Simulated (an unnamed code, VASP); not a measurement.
## BaTe in VASP and in the unnamed code

INCAR

```
SYSTEM = BaTe
ALGO = Normal
EDIFF = 1E-7
ENCUT = 520
GGA = PE
ISIF = 2
ISMEAR = -1
LASPH = .TRUE.
LCHARG = .FALSE.
LREAL = .FALSE.
LWAVE = .FALSE.
NBANDS = 15
NELM = 60
PREC = Accurate
SIGMA = 0.05
```

The input KPOINTS:

```
k-points
0
G
  10 10 10
  0 0 0
```

The input POSCAR:

```
BaTe
1.0
    0.0000000000      3.4611500000      3.4100000000
    3.4611500000      0.0000000000      3.4100000000
    3.4611500000      3.4611500000      0.0000000000
Ba Te
1 1
Direct
    0.0000000000      0.0000000000      0.0000000000
    0.5000000000      0.5000000000      0.5000000000
```

Input for the unnamed code:

```yaml
crystal:
  lattice:
    - [0.0, 3.46115, 3.41]
    - [3.46115, 0.0, 3.41]
    - [3.46115, 3.46115, 0.0]
  atoms:
    - { symbol: Ba, position: [0.0, 0.0, 0.0] }
    - { symbol: Te, position: [0.5, 0.5, 0.5] }
kpoints:
  mp_grid: { grid: [10, 10, 10] }
scf:
  occupations: { method: fermi_dirac, width: 0.05 }
hamiltonian:
  xc: pbe
  pseudopotentials: { kind: all_electron, lapw: { basis_error: 0.00025 } }
output:
  forces: true
  stress: true
  eigenvalues: true
```

Change from the starting cell: x and y stretched by +1.5 %, z held.

Alike in both runs: task single point; functional PBE; k mesh 10 × 10 × 10; occupations fermi-dirac, width 0.05 eV; no spin polarisation.

|  | VASP | unnamed code |
| --- | --- | --- |
| version | VASP 6.6.1 | unnamed code |
| potentials or method | VASP PAW PBE potentials, release 64 (Ba_sv, Te), cutoff 520 eV | all-electron LAPW, scalar-relativistic |

VASP gave:

```
pressure (GPa)                                                : 3.0
traceless stress, the component that is largest in VASP (GPa) : 0.89
```

Which values does the unnamed code return?

Pressure (GPa): 2.6; traceless stress, the component that is largest in VASP (GPa): 0.85.

The unnamed code ran all-electron here, and VASP with PAW potentials.

Spin-orbit coupling is off throughout.
